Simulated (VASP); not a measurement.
# Al3InAs4 (Cm) in VASP: notebook, part 2 of 2

VASP 6.6.1.

### 3 Single point, PBE

This run uses another cell than the first one, of 24.90 Å³/atom.

INCAR reads:

```
  PREC = Accurate
  ENCUT = 500
  EDIFF = 1E-6
  ISMEAR = 0
  SIGMA = 0.1
  LREAL = False
  LASPH = True
  NELM = 120
  ALGO = Normal
  ISIF = 2
  LWAVE = False
  LCHARG = True
  GGA = PE
  LELF = True
  LVHAR = True
  NBANDS = 31
  GGA_COMPAT = False
```

KPOINTS reads:

```
regular mesh
0
Gamma
  6 6 4
```

POSCAR reads:

```
Al3InAs4
1.0
    0.0000000000      2.9231417257     -2.9231417257
   -2.9148491068     -5.8416016926     -2.9184599669
   -5.8360688506      2.9221440988      2.9221440988
In Al As
1 3 4
Direct
    0.7495291810      0.4990583619      0.2490390622
   -0.0020907206     -0.0041814412     -0.0051181226
    0.2500284868      0.5000569736      0.7504685861
    0.5026800290      0.0053600579      0.5054828206
    0.3196273208      0.6392546416      0.4571055056
    0.5511431162      0.1022862325      0.1835953068
    0.8140575251      0.6281150501      0.9206798323
    0.0650250618      0.1300501237      0.6887470091
```

Potentials or basis: VASP PAW PBE potentials, release 64 (In_d, Al, As).

Run with:

```bash
$ cat potpaw_PBE.64/In_d/POTCAR potpaw_PBE.64/Al/POTCAR potpaw_PBE.64/As/POTCAR > POTCAR
$ mpirun -np 1 vasp_std > vasp.out
```

OUTCAR:

```text
PREC = Accurate
   ENCUT = 500
   EDIFF = 1E-6
   ISMEAR = 0
   LREAL = False
   LASPH = True
   NELM = 120
   ISIF = 2
   GGA = PE

 ion  position               nearest neighbor table
   1  0.750  0.499  0.249-   5 2.63   5 2.63   7 2.65   6 2.67
   2  0.998  0.996  0.995-   7 2.48   6 2.51   6 2.51   8 2.52
   3  0.250  0.500  0.750-   5 2.45   7 2.48   7 2.48   8 2.49
   4  0.503  0.005  0.505-   5 2.47   6 2.50   8 2.52   8 2.52
   5  0.320  0.639  0.457-   3 2.45   4 2.47   1 2.63   1 2.63
   6  0.551  0.102  0.184-   4 2.50   2 2.51   2 2.51   1 2.67
   7  0.814  0.628  0.921-   3 2.48   3 2.48   2 2.48   1 2.65
   8  0.065  0.130  0.689-   3 2.49   4 2.52   4 2.52   2 2.52

  LATTYP: Found a base centered monoclinic cell.
 ALAT       =    13.6917033936
 B/A-ratio  =     0.3019307791
 C/A-ratio  =     0.5222909303
 COS(beta)  =    -0.1754038307

  Lattice vectors:

 A1 = (  -2.9148491068,  -2.9184599669,  -5.8416016926)
 A2 = (  -2.9148491068,  -5.8416016926,  -2.9184599669)
 A3 = (  -5.8360688506,   2.9221440988,   2.9221440988)

Analysis of symmetry for initial positions (statically):
=====================================================================
 Subroutine PRICEL returns:
 Original cell was already a primitive cell.

 Routine SETGRP: Setting up the symmetry group for a
 base centered monoclinic supercell.

 Subroutine GETGRP returns: Found  2 space group operations
 (whereof  2 operations were pure point group operations)
 out of a pool of  4 trial point group operations.

The static configuration has the point symmetry C_1h.

Analysis of symmetry for dynamics (positions and initial velocities):
=====================================================================
 Subroutine PRICEL returns:
 Original cell was already a primitive cell.

 Routine SETGRP: Setting up the symmetry group for a
 base centered monoclinic supercell.

 Subroutine GETGRP returns: Found  2 space group operations
 (whereof  2 operations were pure point group operations)
 out of a pool of  4 trial point group operations.

The dynamic configuration has the point symmetry C_1h.

 Subroutine INISYM returns: Found  2 space group operations
 (whereof  2 operations are pure point group operations),
 and found     1 'primitive' translations

----------------------------------------------------------------------------------------

                                     Primitive cell

  volume of cell :     199.2400

  direct lattice vectors                    reciprocal lattice vectors
     0.000000000  2.923141726 -2.923141726    -0.042872121  0.128237013 -0.213860666
    -2.914849107 -5.841601693 -2.918459967    -0.085744242 -0.085623652 -0.085623652
    -5.836068851  2.922144099  2.922144099    -0.128522896  0.042765093  0.042765093

  length of vectors
     4.133946673  7.151088325  7.151052503     0.253020028  0.148374171  0.142041688

  position of ions in fractional coordinates (direct lattice)
     0.749529181  0.499058362  0.249039062
     0.997909279  0.995818559  0.994881877
     0.250028487  0.500056974  0.750468586
     0.502680029  0.005360058  0.505482821
     0.319627321  0.639254642  0.457105506
[... 37 lines left out ...]
 ===========================================

 Found     47 irreducible k-points:

 Following reciprocal coordinates:
            Coordinates               Weight
  0.000000  0.000000  0.000000      1.000000
  0.166667  0.000000  0.000000      4.000000
  0.333333  0.000000  0.000000      4.000000
  0.500000  0.000000  0.000000      2.000000
  0.000000  0.166667 -0.000000      2.000000
  0.166667  0.166667  0.000000      4.000000
[... 16 lines left out ...]
  0.500000  0.166667  0.250000      4.000000
 -0.333333  0.166667  0.250000      4.000000
 [... further k-points ...]
   k-points           NKPTS =     47   k-points in BZ     NKDIM =     47   number of bands    NBANDS=     31
   number of dos      NEDOS =    301   number of ions     NIONS =      8
   total plane-waves  NPLWV =  87480
   dimension x,y,z NGX =    30 NGY =   54 NGZ =   54
   dimension x,y,z NGXF=    60 NGYF=  108 NGZF=  108
   ions per type =               1   3   4
   NGX,Y,Z   is equivalent  to a cutoff of  12.06, 12.55, 12.55 a.u.
   NGXF,Y,Z  is equivalent  to a cutoff of  24.13, 25.11, 25.11 a.u.
 SYSTEM =  unknown system
   PREC   = accura    normal or accurate (medium, high low for compatibility)
   ISTART =      0    job   : 0-new  1-cont  2-samecut
   ICHARG =      2    charge: 1-file 2-atom 10-const
   ISPIN  =      1    spin polarized calculation?
   LNONCOLLINEAR =      F non collinear calculations
   LSORBIT =      F    spin-orbit coupling
   LASPH  =      T    aspherical Exc in radial PAW
   ENCUT  =  500.0 eV  36.75 Ry    6.06 a.u.   7.54 13.04 13.04*2*pi/ulx,y,z
   NELM   =    120;   NELMIN=  2; NELMDL= -5     # of ELM steps
   EDIFF  = 0.1E-05   stopping-criterion for ELM
   LREAL  =      F    real-space projection
   EDIFFG = 0.1E-04   stopping-criterion for IOM
   NSW    =      0    number of steps for IOM
   IBRION =     -1    ionic relax: 0-MD 1-quasi-New 2-CG
   NFREE  =      0    steps in history (QN), initial steepest desc. (CG)
   ISIF   =      2    stress and relaxation
   ISYM   =      2    0-nonsym 1-usesym 2-fastsym
   POTIM  = 0.5000    time-step for ionic-motion
   TEBEG  =    0.0;   TEEND  =   0.0 temperature during run
   PSTRESS=    0.0 pullay stress
   NELECT =      42.0000    total number of electrons
   NUPDOWN=      -1.0000    fix difference up-down
   EMIN   =  10.00;   EMAX   =-10.00  energy-range for DOS
   EFERMI =   0.00;   METHOD = LEGACY
   ISMEAR =     0;   SIGMA  =   0.10  broadening in eV -4-tet -1-fermi 0-gaus
   EFERMI_NEDOS =   21; number of points for ismear=-14 and -15
   IALGO  =     38    algorithm
   IMIX   =      4    mixing-type and parameters
     AMIX     =   0.40;   BMIX     =  1.00
     AMIX_MAG =   1.60;   BMIX_MAG =  1.00
  volume/ion in A,a.u.               =      24.90       168.07
  Fermi-wavevector in a.u.,A,eV,Ry     =   0.974314  1.841187 12.915853  0.949288
  Thomas-Fermi vector in A             =   2.104764
   LORBIT       =      0    0 simple, 1 ext, 2 COOP (PROOUT), +10 PAW based schemes
   GGA     = PE    functional components
   LHFCALC =     F    Hartree Fock is set to
   AEXX    =    0.0000 exact exchange contribution
   IVDW    =     0    specifies the selected vdW correction
   LEPSILON=     F    determine dielectric tensor
   LRPA    =     F    only Hartree local field effects (RPA)
 non-spin polarized calculation
 Gauss-broadening in eV      SIGMA  =   0.10
  energy-cutoff  :      500.00
  volume of cell :      199.24
 maximum number of plane-waves:      5092
   NGX = 15   NGY = 27   NGZ = 27

 number of electron      42.0000005 magnetization

 Free energy of the ion-electron system (eV)
  ---------------------------------------------------
  ext. energy  EPLUGINS =         0.00000000
  ---------------------------------------------------
  free energy    TOTEN  =       -35.78018698 eV

  energy without entropy =      -35.78018698  energy(sigma->0) =      -35.78018698

 E-fermi :   4.2165     XC(G=0):  -8.9044

 val. band max:        3.8083945919   @ k =   0.0000   0.0000   0.0000
 cond. band min:       4.8227624328   @ k =   0.0000   0.0000   0.0000
 fundamental gap:      1.0143678409
 Fermi energy:         4.2165216054

 k-point     1 :       0.0000    0.0000    0.0000
  band No.  band energies     occupation
      1     -10.3656      2.00000
      2     -10.3143      2.00000
      3     -10.2737      2.00000
      4     -10.2026      2.00000
      5     -10.1953      2.00000
      6      -7.9180      2.00000
[... 805 lines left out ...]
     30       9.0243      0.00000
     31       9.3317      0.00000

 [... further k-points ...]
[... 5 lines left out ...]
  --------------------------------------------------------------------------------------
  -------------------------------------------------------------------------------------
  Total        0.0319823     -0.0507847     -0.0507847      0.0181384     -0.0147499      0.0181385
  in kB        0.2571840     -0.4083820     -0.4083820      0.1458593     -0.1186108      0.1458596
  external PRESSURE =      -0.1865267 kB  Pullay stress =       0.0000000 kB

 VOLUME and BASIS-vectors are now :
 -----------------------------------------------------------------------------
  energy-cutoff  :      500.00
  volume of cell :      199.24
      direct lattice vectors                 reciprocal lattice vectors
     0.000000000  2.923141726 -2.923141726    -0.042872121  0.128237013 -0.213860666
    -2.914849107 -5.841601693 -2.918459967    -0.085744242 -0.085623652 -0.085623652
    -5.836068851  2.922144099  2.922144099    -0.128522896  0.042765093  0.042765093

 POSITION                                       TOTAL-FORCE (eV/Angst)
 -----------------------------------------------------------------------------------
     -2.90809      0.00341     -2.91973         0.021826      0.006104      0.006104
     -8.70886      0.00704     -2.91610        -0.008469     -0.001530     -0.001530
     -5.83738      0.00271      0.00271         0.017680      0.008506      0.008506
     -2.96566      2.91519     -0.00795         0.004816      0.000750      0.000750
     -4.53103     -1.46423     -1.46423         0.055319     -0.005083     -0.005083
     -1.36962      1.55005     -1.37310        -0.034928     -0.036976     -0.036976
     -7.20401      1.40077     -1.52238        -0.043911      0.042244      0.042244
     -4.39865      1.44299      1.44299        -0.012335     -0.014016     -0.014016
 -----------------------------------------------------------------------------------
    total drift:                                0.000089     -0.000128     -0.000146

  FREE ENERGIE OF THE ION-ELECTRON SYSTEM (eV)
  ---------------------------------------------------
  free  energy   TOTEN  =       -35.7801869751 eV

  energy  without entropy=      -35.7801869750  energy(sigma->0) =      -35.78018698
```

Run time: 5.8 min. Hardware: 1 thread of Oxide Virtual Turin-like, shared host; peak memory 0.4 GiB.

What came out:

| Quantity | Value |
| --- | --- |
| Free energy | -35.7802 eV |
| Pressure | 0.0 GPa |
| Largest force | 0.074 eV/Å |
| Band gap on the k mesh | 1.01 eV |

Forces on the atoms (eV/Å):
```
In   0.022  0.006  0.006
Al  -0.008 -0.002 -0.002
Al   0.018  0.009  0.009
Al   0.005  0.001  0.001
As   0.055 -0.005 -0.005
As  -0.035 -0.037 -0.037
As  -0.044  0.042  0.042
As  -0.012 -0.014 -0.014
```

Levels at points of the mesh, in eV from the valence-band top:
```tsv
k point	band 18	band 19	band 20	band 21	band 22	band 23	band 24	band 25
(0.00, 0.00, 0.00)	-0.93	-0.15	-0.09	0.00	1.01	1.54	2.20	2.58
(0.50, 0.00, 0.00)	-2.24	-2.17	-1.50	-1.30	2.89	3.02	3.28	3.38
(0.00, 0.50, 0.00)	-0.80	-0.80	-0.41	-0.23	1.31	1.66	1.86	2.03
(0.00, 0.00, 0.50)	-1.14	-1.01	-0.90	-0.61	2.36	2.63	2.81	3.06
(0.50, 0.00, 0.50)	-1.81	-1.51	-0.93	-0.88	1.36	1.55	2.01	2.21
(0.00, 0.50, 0.50)	-1.60	-1.48	-0.82	-0.32	2.16	2.31	2.64	2.81
```

Caveat: spin-orbit coupling is left out, which moves the levels of the heavy elements. A k mesh can miss the band edges.

### 4 Single point, PBE

This run uses another cell than the first one, of 24.85 Å³/atom.

INCAR reads:

```
SYSTEM = Al3InAs4
PREC = Accurate ; ENCUT = 500
EDIFF = 1E-6 ; ISMEAR = 0
SIGMA = 0.02 ; LREAL = .FALSE.
LASPH = .TRUE. ; NELM = 120
ALGO = Normal ; ISIF = 2
LWAVE = .FALSE. ; LCHARG = .FALSE.
GGA = PE ; NBANDS = 31
GGA_COMPAT = .FALSE.
```

KPOINTS reads:

```
Automatic mesh
0
G
  8 8 4
  0 0 0
```

POSCAR reads:

```
Al3InAs4
1.0
    0.0000000000      2.9171225508     -2.9171225508
   -2.9200220439     -5.8348324987     -2.9177099479
   -5.8401708720      2.9175545116      2.9175545116
In Al As
1 3 4
Direct
    0.7492423738      0.4984847476      0.2489606337
   -0.0020711751     -0.0041423501     -0.0050198927
    0.2500283515      0.5000567030      0.7502693034
    0.5025689612      0.0051379224      0.5052236706
    0.3194773711      0.6389547421      0.4563416966
    0.5516112847      0.1032225694      0.1837542258
    0.8139778980      0.6279557960      0.9217222653
    0.0651649348      0.1303298696      0.6887480974
```

Run with:

```bash
$ cat potpaw_PBE.64/In_d/POTCAR potpaw_PBE.64/Al/POTCAR potpaw_PBE.64/As/POTCAR > POTCAR
$ mpirun -np 1 vasp_std > vasp.out
```

Wall time 8.1 min (1 thread of Oxide Virtual Turin-like, shared host); peak memory 0.52 GiB.

It converged, with:

| Item | Value |
| --- | --- |
| Free energy | -35.7886 eV |
| Pressure | 0.1 GPa |
| Largest force | 0.007 eV/Å |
| Band gap on the k mesh | 1.02 eV |

Forces in eV/Å, atoms in the order of the input:
```
In   0.001 -0.001 -0.001
Al  -0.002 -0.001 -0.001
Al   0.000  0.000  0.000
Al  -0.002 -0.001 -0.001
As   0.007  0.002  0.002
As  -0.003 -0.003 -0.003
As  -0.003  0.004  0.004
As   0.001  0.000  0.000
```

Levels at points of the mesh, in eV from the valence-band top:
| k point | band 19 | band 20 | band 21 | band 22 | band 23 | band 24 |
| --- | --- | --- | --- | --- | --- | --- |
| (0.00, 0.00, 0.00) | -0.17 | -0.10 | 0.00 | 1.02 | 1.55 | 2.21 |
| (0.50, 0.00, 0.00) | -2.19 | -1.51 | -1.32 | 2.88 | 3.00 | 3.27 |
| (0.00, 0.50, 0.00) | -0.79 | -0.42 | -0.23 | 1.32 | 1.66 | 1.87 |
| (0.00, 0.00, 0.50) | -1.03 | -0.91 | -0.62 | 2.38 | 2.64 | 2.82 |
| (0.50, 0.00, 0.50) | -1.53 | -0.94 | -0.89 | 1.35 | 1.55 | 2.00 |
| (0.00, 0.50, 0.50) | -1.51 | -0.81 | -0.32 | 2.18 | 2.32 | 2.66 |

Caveat: spin-orbit coupling is left out, which moves the levels of the heavy elements.

### 5 Overview

| cell | k mesh | smearing | gap on the mesh (eV) | pressure (GPa) | largest force (eV/Å) |
| --- | --- | --- | --- | --- | --- |
| a = 4.073, b = 7.055, c = 7.055 Å, angles 99.6, 90.0, 106.8°, 8 atoms, atomic positions A | 6 × 6 × 4 | gaussian 0.1 eV | 1.36 | 3.5 | 1.78 |
| a = 4.134, b = 7.151, c = 7.151 Å, angles 99.7, 90.0, 106.8°, 8 atoms, atomic positions B | 6 × 6 × 4 | gaussian 0.1 eV | 1.01 | 0.0 | 0.07 |
| a = 4.125, b = 7.147, c = 7.151 Å, angles 99.6, 90.0, 106.8°, 8 atoms, atomic positions C | 8 × 8 × 4 | gaussian 0.02 eV | 1.02 | 0.1 | 0.01 |

Alike in all rows: task single point; level PBE; potentials or basis VASP PAW PBE potentials, release 64 (In_d, Al, As); no spin polarisation; cutoff (eV) 500.

Caveats: spin-orbit coupling is left out, which moves the levels of the heavy elements; the cell stands under pressure (at least some runs); forces of over 1 eV/Å act on the atoms, so gaps and moduli don't describe the material at rest (at least some runs).

Total energies depend on the potentials used, so only differences within one code and one set of settings carry meaning.
